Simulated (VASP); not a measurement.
The system is Cd.

```
Cd
1.0
     3.01485    0.00000    0.00000
    -1.50743    2.61094    0.00000
     0.00000    0.00000    5.82764
Cd
2
Direct
  0.33333 0.66667 0.25000
  0.66667 0.33333 0.75000
```

```yaml
Program: VASP 6.6.1
Task: relaxation of cell and atoms
Functional: LDA
Potentials_or_basis: VASP PAW LDA potentials, release 64 (Cd)
Cutoff: 600 eV
k_mesh: 18 × 18 × 8
Occupations: gaussian, width 0.1 eV
Spin: no spin polarisation
```

At the start: pressure -6.2 GPa; volume 22.94 Å³/atom.

Where does the relaxation end?

Over 11 steps the energy falls by 58.6 meV/atom and the volume is 20.25 Å³/atom (-11.7 %); space group P6_3/mmc (No. 194, to 0.1 Å) before and after.

Step by step:
| step | energy change (eV) | largest force (eV/Å) | pressure (GPa) | volume (Å³) |
| --- | --- | --- | --- | --- |
| 1 | 0.0000 | 0.0000 | -6.16 | 45.87 |
| 2 | -0.1096 | 0.0000 | 1.35 | 40.26 |
| 3 | -0.1129 | 0.0000 | -0.18 | 40.97 |
| 4 | -0.1129 | 0.0000 | 0.05 | 40.88 |
| 5 | -0.1157 | 0.0000 | 0.11 | 40.68 |
| 6 | -0.1169 | 0.0000 | 0.12 | 40.49 |
| 7 | -0.1165 | 0.0000 | 0.45 | 40.12 |
| 8 | -0.1170 | 0.0000 | 0.26 | 40.32 |
| 9 | -0.1171 | 0.0000 | 0.21 | 40.36 |
| 10 | -0.1171 | 0.0000 | -0.06 | 40.56 |
| 11 | -0.1172 | 0.0000 | -0.01 | 40.50 |

Final structure:
```xyz
2
Lattice="2.9076 0.0000 0.0000 -1.4538 2.5181 0.0000 0.0000 0.0000 5.5315" Properties=species:S:1:pos:R:3 pbc="T T T"
Cd    0.0000    1.6787    1.3829
Cd    1.4538    0.8394    4.1486
```

Time and hardware: the LDA cell relaxation behind this (2 atoms in its input) took 5.2 min of wall time on one MPI rank of Intel Xeon 6975P-C (Granite Rapids). Launch command: `mpirun -np 1 vasp_std > vasp.out`. The host was shared with other jobs.
